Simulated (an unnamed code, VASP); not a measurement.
**Mg2Ge: VASP beside the unnamed code**

```
Mg Ge
1.0
     0.00000    3.18900    3.18900
     3.18900    0.00000    3.18900
     3.18900    3.18900    0.00000
Mg Ge
2 1
Direct
  0.25000 0.25000 0.25000
  0.76500 0.75000 0.75000
  0.00000 0.00000 0.00000
```

Alike in both runs: task single point; functional PBE; k mesh 5 × 5 × 5; no spin polarisation.

```csv
,VASP,unnamed code
version,VASP 6.6.1,unnamed code
potentials or method,"VASP PAW PBE potentials, release 64 (Mg, Ge_d), cutoff 600 eV","plane waves, PAW"
occupations,"methfessel-paxton of order 1, width 0.0456 eV","cold, width 0.1 eV"
valence electrons in the cell,18,34
```

|  | VASP | unnamed code | unnamed code less VASP |
| --- | --- | --- | --- |
| rms of the force components (eV/Å) | 0.116 | 0.116 | +0.0001 |

Atom by atom the forces differ by 0.000 eV/Å (rms over components). VASP's potentials hold 18 valence electrons a cell and the unnamed code's 34, so a difference there can come from the potentials and not from the codes.
